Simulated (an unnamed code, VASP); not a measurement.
One calculation of PtSe2, two programs

```xyz
3
Lattice="3.7240 0.0000 0.0000 -1.8620 3.2251 0.0000 0.0000 0.0000 5.0620" Properties=species:S:1:pos:R:3 pbc="T T T"
Pt    0.0000    0.0000    0.0000
Se    1.8620    1.0750    3.7965
Se    0.0000    2.1501    1.2655
```

Alike in both runs: task single point; functional PBE-based screened hybrid with a share of 0.2 of exact exchange and HFSCREEN = 0.2; k mesh 4 × 4 × 3; occupations fermi-dirac, width 0.05 eV; no spin polarisation.

|  | VASP | unnamed code |
| --- | --- | --- |
| version | VASP 6.6.1 | unnamed code |
| potentials or method | VASP PAW PBE potentials, release 64 (Pt, Se) | unnamed-code PAW |
| plane-wave cutoff (eV) | 520 | 420 |
| valence electrons in the cell | 22 | 50 |

VASP gave:

| Property | Result |
| --- | --- |
| gap on the k mesh at the Fermi level (eV) | none |
| pressure (GPa) | 3.2 |
| traceless stress, the component that is largest in VASP (GPa) | -0.92 |
| rms of the force components (eV/Å) | 0.067 |

What did the unnamed code give for the same quantities?

gap on the k mesh at the Fermi level (eV): none; pressure (GPa): 3.4; traceless stress, the component that is largest in VASP (GPa): -0.97; rms of the force components (eV/Å): 0.070.

VASP's potentials were made for PBE, not for PBE-based screened hybrid. Atom by atom the forces differ by 0.002 eV/Å (rms over components). A gap of «none» marks a metal or a gap that the smearing closes. VASP's potentials hold 22 valence electrons a cell and the unnamed code's 50, so a difference there can come from the potentials and not from the codes.

The k mesh is coarse, so the values compare programs but aren't converged. Spin-orbit coupling is off throughout.

Run times:

|  | VASP | unnamed code |
| --- | --- | --- |
| wall time | not given | 11 s |
| run on | 1 core | 2 threads |
| processor | Intel Xeon 6975P-C (Granite Rapids) | AMD EPYC 7R13 (Zen 3) |
| GPUs | none | 1 NVIDIA H100 GPU |
| launch command | `mpirun -np 1 vasp_std > vasp.out` | not recorded |

Each time is that of a single run on a host shared with other jobs, which can slow it. A run may also have computed things that aren't shown. The unnamed code was a development build.
